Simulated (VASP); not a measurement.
# MgS (P1) in VASP: settings compared, part 2 of 2

VASP 6.6.1.

## (4) Single point, PBE-based screened hybrid with 5 % exact exchange

File POSCAR:

```
MgS
1.0
    0.0667560700      2.5184650300      2.7068920500
    3.0521833800      0.1936562600      2.5799918600
    3.3922924900      2.7316739500     -0.1464528500
Mg S
1 1
Direct
    0.9960441600      0.0048933100      0.0057007100
    0.7539558400      0.7451066900      0.7442992900
```

File INCAR.step1:

```
PREC = Accurate
ENCUT = 520
EDIFF = 1E-5
ISMEAR = -1
SIGMA = 0.05
LREAL = False
LASPH = True
NELM = 80
ALGO = Normal
ISIF = 2
LWAVE = True
GGA = PE
NBANDS = 11
```

File INCAR.step2:

```
PREC = Accurate
ENCUT = 520
EDIFF = 1E-7
ISMEAR = -1
SIGMA = 0.05
LREAL = False
LASPH = True
NELM = 80
ALGO = Normal
ISIF = 2
LWAVE = False
LCHARG = True
GGA = PE
LHFCALC = True
AEXX = 0.05
HFSCREEN = 0.2
PRECFOCK = Normal
LELF = True
LVHAR = True
ISTART = 1
NBANDS = 11
```

File KPOINTS:

```
regular mesh
0
Gamma
  5 5 4
```

Potentials or basis: VASP PAW PBE potentials, release 64 (Mg, S).

Launch:

```sh
$ cat potpaw_PBE.64/Mg/POTCAR potpaw_PBE.64/S/POTCAR > POTCAR
$ cp INCAR.step1 INCAR
$ mpirun -np 1 vasp_std > vasp.out
$ cp INCAR.step2 INCAR
$ mpirun -np 1 vasp_std > vasp.out
```

OUTCAR:

```text
PREC = Accurate
   ENCUT = 520
   EDIFF = 1E-7
   ISMEAR = -1
   LREAL = False
   LASPH = True
   NELM = 80
   ISIF = 2
   GGA = PE
   LHFCALC = True
   AEXX = 0.05
   HFSCREEN = 0.2
   PRECFOCK = Normal
   ISTART = 1

 ion  position               nearest neighbor table
   1  0.996  0.005  0.006-   2 2.21   2 2.45   2 2.53   2 2.60
   2  0.754  0.745  0.744-   1 2.21   1 2.45   1 2.53   1 2.60

  LATTYP: Found a triclinic cell.
 ALAT       =     6.1157518974
 B/A-ratio  =     0.6116035524
 C/A-ratio  =     1.5641480424
 COS(alpha) =     0.0165456949
 COS(beta)  =     0.5650085832
 COS(gamma) =     0.8100279624

  Lattice vectors:

 A1 = (  -2.6453182000,   4.8628264600,  -2.5995445200)
 A2 = (   0.3401091100,   2.5380176900,  -2.7264447100)
 A3 = (  -9.3631471100,   1.9179435900,   0.4002532300)

Analysis of symmetry for initial positions (statically):
=====================================================================
 Subroutine PRICEL returns:
 Original cell was already a primitive cell.

 Routine SETGRP: Setting up the symmetry group for a
 triclinic supercell.

 Subroutine GETGRP returns: Found  1 space group operations
 (whereof  1 operations were pure point group operations)
 out of a pool of  2 trial point group operations.

The static configuration has the point symmetry C_1 .

Analysis of symmetry for dynamics (positions and initial velocities):
=====================================================================
 Subroutine PRICEL returns:
 Original cell was already a primitive cell.

 Routine SETGRP: Setting up the symmetry group for a
 triclinic supercell.

 Subroutine GETGRP returns: Found  1 space group operations
 (whereof  1 operations were pure point group operations)
 out of a pool of  2 trial point group operations.

The dynamic configuration has the point symmetry C_1 .

 Subroutine INISYM returns: Found  1 space group operations
 (whereof  1 operations are pure point group operations),
 and found     1 'primitive' translations

----------------------------------------------------------------------------------------

                                     Primitive cell

  volume of cell :      43.4859

  direct lattice vectors                    reciprocal lattice vectors
     0.066756070  2.518465030  2.706892050    -0.162720929  0.211542094  0.176623683
     3.052183380  0.193656260  2.579991860     0.178522041 -0.211387060  0.192269762
     3.392292490  2.731673950 -0.146452850     0.137364512  0.186030643 -0.176468649

  length of vectors
     3.697889540  4.001210333  4.357882438     0.320037629  0.336930660  0.290891034

  position of ions in fractional coordinates (direct lattice)
     0.996044160  0.004893310  0.005700710
     0.753955840  0.745106690  0.744299290

  ion indices of the primitive-cell ions
[... 37 lines left out ...]
  0.400000  0.200000  0.000000      2.000000
[... 16 lines left out ...]
 -0.200000  0.200000  0.250000      2.000000
 -0.000000  0.400000  0.250000      2.000000
 [... further k-points ...]
   k-points           NKPTS =     51   k-points in BZ     NKDIM =    100   number of bands    NBANDS=     11
   number of dos      NEDOS =    301   number of ions     NIONS =      2
   total plane-waves  NPLWV =  26880
   dimension x,y,z NGX =    28 NGY =   30 NGZ =   32
   dimension x,y,z NGXF=    56 NGYF=   60 NGZF=   64
   ions per type =               1   1
   NGX,Y,Z   is equivalent  to a cutoff of  12.59, 12.46, 12.21 a.u.
   NGXF,Y,Z  is equivalent  to a cutoff of  25.18, 24.93, 24.41 a.u.
 SYSTEM =  unknown system
   PREC   = accura    normal or accurate (medium, high low for compatibility)
   ISTART =      1    job   : 0-new  1-cont  2-samecut
   ICHARG =      0    charge: 1-file 2-atom 10-const
   ISPIN  =      1    spin polarized calculation?
   LNONCOLLINEAR =      F non collinear calculations
   LSORBIT =      F    spin-orbit coupling
   LASPH  =      T    aspherical Exc in radial PAW
   ENCUT  =  520.0 eV  38.22 Ry    6.18 a.u.   6.88  7.44  8.10*2*pi/ulx,y,z
   NELM   =     80;   NELMIN=  2; NELMDL=  0     # of ELM steps
   EDIFF  = 0.1E-06   stopping-criterion for ELM
   LREAL  =      F    real-space projection
   EDIFFG = 0.1E-05   stopping-criterion for IOM
   NSW    =      0    number of steps for IOM
   IBRION =     -1    ionic relax: 0-MD 1-quasi-New 2-CG
   NFREE  =      0    steps in history (QN), initial steepest desc. (CG)
   ISIF   =      2    stress and relaxation
   ISYM   =      3    0-nonsym 1-usesym 2-fastsym
   POTIM  = 0.5000    time-step for ionic-motion
   TEBEG  =    0.0;   TEEND  =   0.0 temperature during run
   PSTRESS=    0.0 pullay stress
   NELECT =       8.0000    total number of electrons
   NUPDOWN=      -1.0000    fix difference up-down
   EMIN   =  10.00;   EMAX   =-10.00  energy-range for DOS
   EFERMI =   0.00;   METHOD = LEGACY
   ISMEAR =    -1;   SIGMA  =   0.05  broadening in eV -4-tet -1-fermi 0-gaus
   EFERMI_NEDOS =   21; number of points for ismear=-14 and -15
   IALGO  =     38    algorithm
   IMIX   =      1    mixing-type and parameters
     AMIX     =   0.40;   BMIX     =  1.00
     AMIX_MAG =   1.60;   BMIX_MAG =  1.00
  volume/ion in A,a.u.               =      21.74       146.73
  Fermi-wavevector in a.u.,A,eV,Ry     =   0.931084  1.759494 11.795126  0.866917
  Thomas-Fermi vector in A             =   2.057540
   LORBIT       =      0    0 simple, 1 ext, 2 COOP (PROOUT), +10 PAW based schemes
   GGA     = PE    functional components
   LHFCALC =     T    Hartree Fock is set to
   PRECFOCK=normal    Normal, Fast or Accurate (Low or Medium for compatibility)
   ENCUT4O =  -1.0   cutoff for four orbital integrals eV
   NKREDX  =     1    reduce k-point grid by
   NKREDY  =     1    reduce k-point grid by
   NKREDZ  =     1    reduce k-point grid by
   AEXX    =    0.0500 exact exchange contribution
   HFSCREEN=    0.2000 screening length (either q_TF or 0.3 A-1)
   HFSCREENC=   0.2000 screening length for correlation (either q_TF or 0.3 A-1)
   ENCUTFOCK=  -1.0 apply spherical cutoff to Coloumb kernel
   IVDW    =     0    specifies the selected vdW correction
   LEPSILON=     F    determine dielectric tensor
   LRPA    =     F    only Hartree local field effects (RPA)
 non-spin polarized calculation
  energy-cutoff  :      520.00
  volume of cell :       43.49
 maximum number of plane-waves:      1188
  NGX = 24; NGY = 24; NGZ = 28

 number of electron       8.0000000 magnetization

 Free energy of the ion-electron system (eV)
  ---------------------------------------------------
  ext. energy  EPLUGINS =         0.00000000
  ---------------------------------------------------
  free energy    TOTEN  =        -8.36197105 eV

  energy without entropy =       -8.36197105  energy(sigma->0) =       -8.36197105

 E-fermi :   2.8035     XC(G=0):  -8.2926

 val. band max:        1.7758829215   @ k =  -0.0000   0.0000   0.5000
 cond. band min:       4.7161046338   @ k =   0.0000   0.0000   0.0000
 fundamental gap:      2.9402217123
 Fermi energy:         2.8035191127

 k-point     1 :       0.0000    0.0000    0.0000
  band No.  band energies     occupation
      1     -10.3972      2.00000
      2       0.8628      2.00000
      3       1.3760      2.00000
      4       1.6928      2.00000
      5       4.7161      0.00000
      6       8.6806      0.00000
      7       9.7571      0.00000
      8      10.6407      0.00000
      9      11.3879      0.00000
     10      13.2330      0.00000
     11      14.1641      0.00000
[... 309 lines left out ...]
 k-point    24 :      -0.0000    0.4000    0.2500
  band No.  band energies     occupation
      1      -9.6969      2.00000
      2      -1.7455      2.00000
      3       0.6021      2.00000
      4       1.1494      2.00000
      5       6.7330      0.00000
      6       7.8879      0.00000
      7       9.0184      0.00000
      8      11.8044      0.00000
      9      13.1841      0.00000
     10      14.6607      0.00000
     11      16.0370      0.00000

 [... further k-points ...]

------------------------ aborting loop because EDIFF is reached ----------------------------------------

  FORCE on cell =-STRESS in cart. coord.  units (eV):
  Direction    XX          YY          ZZ          XY          YZ          ZX
  --------------------------------------------------------------------------------------
  -------------------------------------------------------------------------------------
  Total        0.1188683      1.6133187      1.8504585     -2.3082663     -0.7803707      1.6919114
  in kB        4.3795414     59.4405428     68.1776396    -85.0449483    -28.7517035     62.3361849
  external PRESSURE =      43.9992413 kB  Pullay stress =       0.0000000 kB

 VOLUME and BASIS-vectors are now :
 -----------------------------------------------------------------------------
  energy-cutoff  :      520.00
  volume of cell :       43.49
      direct lattice vectors                 reciprocal lattice vectors
     0.066756070  2.518465030  2.706892050    -0.162720929  0.211542094  0.176623683
     3.052183380  0.193656260  2.579991860     0.178522041 -0.211387060  0.192269762
     3.392292490  2.731673950 -0.146452850     0.137364512  0.186030643 -0.176468649

 POSITION                                       TOTAL-FORCE (eV/Angst)
 -----------------------------------------------------------------------------------
      0.10077      2.52502      2.70797        -0.984931      0.861948     -1.203203
      4.84941      4.07629      3.85424         0.984931     -0.861948      1.203203
 -----------------------------------------------------------------------------------
    total drift:                               -0.000050      0.000115      0.000056

  FREE ENERGIE OF THE ION-ELECTRON SYSTEM (eV)
  ---------------------------------------------------
  free  energy   TOTEN  =        -8.3619710488 eV

  energy  without entropy=       -8.3619710487  energy(sigma->0) =       -8.36197105
```

OUTCAR.step1:

```text
PREC = Accurate
   ENCUT = 520
   EDIFF = 1E-5
   ISMEAR = -1
   LREAL = False
[... 562 lines left out ...]
      0.10077      2.52502      2.70797        -0.982926      0.864527     -1.207542
      4.84941      4.07629      3.85424         0.982926     -0.864527      1.207542
 -----------------------------------------------------------------------------------
    total drift:                               -0.000065      0.000290     -0.000205

  FREE ENERGIE OF THE ION-ELECTRON SYSTEM (eV)
  ---------------------------------------------------
  free  energy   TOTEN  =        -8.0866950338 eV

  energy  without entropy=       -8.0866950337  energy(sigma->0) =       -8.08669503
```

OSZICAR.step1:

```text
N       E                     dE             d eps       ncg     rms          rms(c)
DAV:   1     0.247713448507E+02    0.24771E+02   -0.33585E+03  1122   0.573E+02
DAV:   2    -0.675837107877E+01   -0.31530E+02   -0.30065E+02  1392   0.995E+01
DAV:   3    -0.868108654108E+01   -0.19227E+01   -0.19199E+01  1408   0.264E+01
DAV:   4    -0.869578982142E+01   -0.14703E-01   -0.14702E-01  1331   0.280E+00
DAV:   5    -0.869595957594E+01   -0.16975E-03   -0.16975E-03  1443   0.293E-01    0.433E+00
DAV:   6    -0.813355453421E+01    0.56241E+00   -0.12957E+00  1247   0.433E+00    0.327E+00
DAV:   7    -0.808196686825E+01    0.51588E-01   -0.32184E-01  1374   0.237E+00    0.259E+00
DAV:   8    -0.808758913363E+01   -0.56223E-02   -0.26293E-02  1209   0.948E-01    0.132E+00
DAV:   9    -0.808647376582E+01    0.11154E-02   -0.31764E-03  1242   0.276E-01    0.365E-01
DAV:  10    -0.808667494991E+01   -0.20118E-03   -0.53161E-04  1263   0.116E-01    0.586E-02
DAV:  11    -0.808669096928E+01   -0.16019E-04   -0.53489E-05  1334   0.350E-02    0.133E-02
DAV:  12    -0.808669503380E+01   -0.40645E-05   -0.41236E-06  1072   0.119E-02
   1 F= -.80866950E+01 E0= -.80866950E+01  d E =-.103930E-09
```

It took 17 min on 1 thread of Intel Xeon Platinum 8259CL at 2.50GHz (Skylake/Cascade Lake), shared host; peak memory 0.3 GiB.

What came out:

| Quantity | Value |
| --- | --- |
| Free energy | -8.3620 eV |
| Pressure | 4.4 GPa |
| Largest force | 1.778 eV/Å |
| Band gap on the k mesh | 2.94 eV (least direct gap 3.02 eV) |

Forces on the atoms (eV/Å):
```
Mg  -0.985  0.862 -1.203
S    0.985 -0.862  1.203
```

Stress tensor (GPa, compression positive):
```
 0.44 -8.50  6.23
-8.50  5.94 -2.88
 6.23 -2.88  6.82
```

Caveat: the k points lie up to 0.42 Å⁻¹ apart; the PAW data sets were made with another functional, which shifts forces and pressure a little. A k mesh can miss the band edges.

## (5) Single point, PBE-based screened hybrid with 10 % exact exchange

POSCAR is that of step 4.

File INCAR.step1:

```
SYSTEM = MgS
PREC = Accurate ; ENCUT = 520
EDIFF = 1E-5 ; ISMEAR = -1
SIGMA = 0.05 ; LREAL = .False.
LASPH = .True. ; NELM = 80
ALGO = Normal ; ISIF = 2
LWAVE = .True. ; GGA = PE
NBANDS = 11
```

File INCAR.step2:

```
SYSTEM = MgS
PREC = Accurate ; ENCUT = 520
EDIFF = 1E-6 ; ISMEAR = -1
SIGMA = 0.05 ; LREAL = .False.
LASPH = .True. ; NELM = 80
ALGO = Normal ; ISIF = 2
LWAVE = .False. ; LCHARG = .True.
GGA = PE ; LHFCALC = .True.
AEXX = 0.1 ; HFSCREEN = 0.2
PRECFOCK = Normal ; LELF = .True.
LVHAR = .True. ; ISTART = 1
NBANDS = 11
```

File KPOINTS:

```
regular mesh
0
Gamma
  5 5 4
  0 0 0
```

Potentials or basis: VASP PAW PBE potentials, release 64 (Mg, S).

Launch:

```sh
$ cat potpaw_PBE.64/Mg/POTCAR potpaw_PBE.64/S/POTCAR > POTCAR
$ cp INCAR.step1 INCAR
$ mpirun -np 1 vasp_std > vasp.out
$ cp INCAR.step2 INCAR
$ mpirun -np 1 vasp_std > vasp.out
```

OUTCAR:

```text
SYSTEM = MgS
   PREC = Accurate
   ENCUT = 520
   EDIFF = 1E-6
   ISMEAR = -1
   LREAL = .False.
   LASPH = .True.
   NELM = 80
   ISIF = 2
   GGA = PE
   LHFCALC = .True.
   AEXX = 0.1
   HFSCREEN = 0.2
   PRECFOCK = Normal
   ISTART = 1

 ion  position               nearest neighbor table
   1  0.996  0.005  0.006-   2 2.21   2 2.45   2 2.53   2 2.60
   2  0.754  0.745  0.744-   1 2.21   1 2.45   1 2.53   1 2.60

  LATTYP: Found a triclinic cell.
 ALAT       =     6.1157518974
 B/A-ratio  =     0.6116035524
 C/A-ratio  =     1.5641480424
 COS(alpha) =     0.0165456949
 COS(beta)  =     0.5650085832
 COS(gamma) =     0.8100279624

  Lattice vectors:

 A1 = (  -2.6453182000,   4.8628264600,  -2.5995445200)
 A2 = (   0.3401091100,   2.5380176900,  -2.7264447100)
 A3 = (  -9.3631471100,   1.9179435900,   0.4002532300)

Analysis of symmetry for initial positions (statically):
=====================================================================
 Subroutine PRICEL returns:
 Original cell was already a primitive cell.

 Routine SETGRP: Setting up the symmetry group for a
 triclinic supercell.

[... 182 lines left out ...]
      1     -10.7814      2.00000
      2       0.7146      2.00000
      3       1.2257      2.00000
      4       1.5490      2.00000
      5       4.7789      0.00000
      6       8.7741      0.00000
      7       9.8635      0.00000
      8      10.7514      0.00000
      9      11.5096      0.00000
     10      13.3418      0.00000
     11      14.3099      0.00000
[... 309 lines left out ...]
 k-point    24 :      -0.0000    0.4000    0.2500
  band No.  band energies     occupation
      1     -10.0671      2.00000
      2      -1.9411      2.00000
      3       0.4449      2.00000
      4       0.9956      2.00000
      5       6.7967      0.00000
      6       7.9826      0.00000
      7       9.1088      0.00000
      8      11.9335      0.00000
      9      13.3337      0.00000
     10      14.8140      0.00000
     11      16.1820      0.00000

 [... further k-points ...]

------------------------ aborting loop because EDIFF is reached ----------------------------------------

  FORCE on cell =-STRESS in cart. coord.  units (eV):
  Direction    XX          YY          ZZ          XY          YZ          ZX
  --------------------------------------------------------------------------------------
  -------------------------------------------------------------------------------------
  Total        0.0390752      1.5682534      1.7996243     -2.3135207     -0.7783188      1.6954210
  in kB        1.4396738     57.7801747     66.3047223    -85.2385387    -28.6761033     62.4654927
  external PRESSURE =      41.8415236 kB  Pullay stress =       0.0000000 kB

 VOLUME and BASIS-vectors are now :
 -----------------------------------------------------------------------------
  energy-cutoff  :      520.00
  volume of cell :       43.49
      direct lattice vectors                 reciprocal lattice vectors
     0.066756070  2.518465030  2.706892050    -0.162720929  0.211542094  0.176623683
     3.052183380  0.193656260  2.579991860     0.178522041 -0.211387060  0.192269762
     3.392292490  2.731673950 -0.146452850     0.137364512  0.186030643 -0.176468649

 POSITION                                       TOTAL-FORCE (eV/Angst)
 -----------------------------------------------------------------------------------
      0.10077      2.52502      2.70797        -0.986806      0.859339     -1.198818
      4.84941      4.07629      3.85424         0.986806     -0.859339      1.198818
 -----------------------------------------------------------------------------------
    total drift:                               -0.000060      0.000052      0.000132

  FREE ENERGIE OF THE ION-ELECTRON SYSTEM (eV)
  ---------------------------------------------------
  free  energy   TOTEN  =        -8.6390683245 eV

  energy  without entropy=       -8.6390683245  energy(sigma->0) =       -8.63906832
```

OUTCAR.step1:

```text
SYSTEM = MgS
   PREC = Accurate
   ENCUT = 520
   EDIFF = 1E-5
   ISMEAR = -1
   LREAL = .False.
[... 562 lines left out ...]
      0.10077      2.52502      2.70797        -0.982926      0.864527     -1.207542
      4.84941      4.07629      3.85424         0.982926     -0.864527      1.207542
 -----------------------------------------------------------------------------------
    total drift:                               -0.000065      0.000290     -0.000205

  FREE ENERGIE OF THE ION-ELECTRON SYSTEM (eV)
  ---------------------------------------------------
  free  energy   TOTEN  =        -8.0866950338 eV

  energy  without entropy=       -8.0866950337  energy(sigma->0) =       -8.08669503
```

OSZICAR.step1:

```text
N       E                     dE             d eps       ncg     rms          rms(c)
DAV:   1     0.247713448507E+02    0.24771E+02   -0.33585E+03  1122   0.573E+02
DAV:   2    -0.675837107877E+01   -0.31530E+02   -0.30065E+02  1392   0.995E+01
DAV:   3    -0.868108654108E+01   -0.19227E+01   -0.19199E+01  1408   0.264E+01
DAV:   4    -0.869578982142E+01   -0.14703E-01   -0.14702E-01  1331   0.280E+00
DAV:   5    -0.869595957594E+01   -0.16975E-03   -0.16975E-03  1443   0.293E-01    0.433E+00
DAV:   6    -0.813355453421E+01    0.56241E+00   -0.12957E+00  1247   0.433E+00    0.327E+00
DAV:   7    -0.808196686825E+01    0.51588E-01   -0.32184E-01  1374   0.237E+00    0.259E+00
DAV:   8    -0.808758913363E+01   -0.56223E-02   -0.26293E-02  1209   0.948E-01    0.132E+00
DAV:   9    -0.808647376582E+01    0.11154E-02   -0.31764E-03  1242   0.276E-01    0.365E-01
DAV:  10    -0.808667494991E+01   -0.20118E-03   -0.53161E-04  1263   0.116E-01    0.586E-02
DAV:  11    -0.808669096928E+01   -0.16019E-04   -0.53489E-05  1334   0.350E-02    0.133E-02
DAV:  12    -0.808669503380E+01   -0.40645E-05   -0.41236E-06  1072   0.119E-02
   1 F= -.80866950E+01 E0= -.80866950E+01  d E =-.103930E-09
```

It took 15 min on 1 thread of Intel Xeon Platinum 8259CL at 2.50GHz (Skylake/Cascade Lake), shared host; peak memory 0.3 GiB.

Results:

```yaml
Free_energy: -8.6391 eV
Pressure: 4.2 GPa
Largest_force: 1.775 eV/Å
Band_gap_on_the_k_mesh: 3.15 eV (least direct gap 3.23 eV)
```

Forces on the atoms (eV/Å):
```
Mg  -0.987  0.859 -1.199
S    0.987 -0.859  1.199
```

Caveat: the k points lie up to 0.42 Å⁻¹ apart; the PAW data sets were made with another functional, which shifts forces and pressure a little. A k mesh can miss the band edges.

## (6) Summary

| level | share of exact exchange | gap on the mesh (eV) | pressure (GPa) | largest force (eV/Å) |
| --- | --- | --- | --- | --- |
| PBE-based screened hybrid with 15 % exact exchange | 0.15 | 3.35 | 4.0 | 1.77 |
| PBE-based screened hybrid with 20 % exact exchange | 0.2 | 3.56 | 3.8 | 1.77 |
| PBE-based screened hybrid with 5 % exact exchange | 0.05 | 2.94 | 4.4 | 1.78 |
| PBE-based screened hybrid with 10 % exact exchange | 0.1 | 3.15 | 4.2 | 1.77 |

Alike in all rows: task single point; potentials or basis VASP PAW PBE potentials, release 64 (Mg, S); no spin polarisation; cell as given; k mesh 5 × 5 × 4; cutoff (eV) 520; smearing fermi-dirac 0.05 eV.

Caveats: all runs use coarse meshes; the PAW data sets were made with another functional, which shifts forces and pressure a little.

Absolute energies hang on the potentials; compare differences alone.
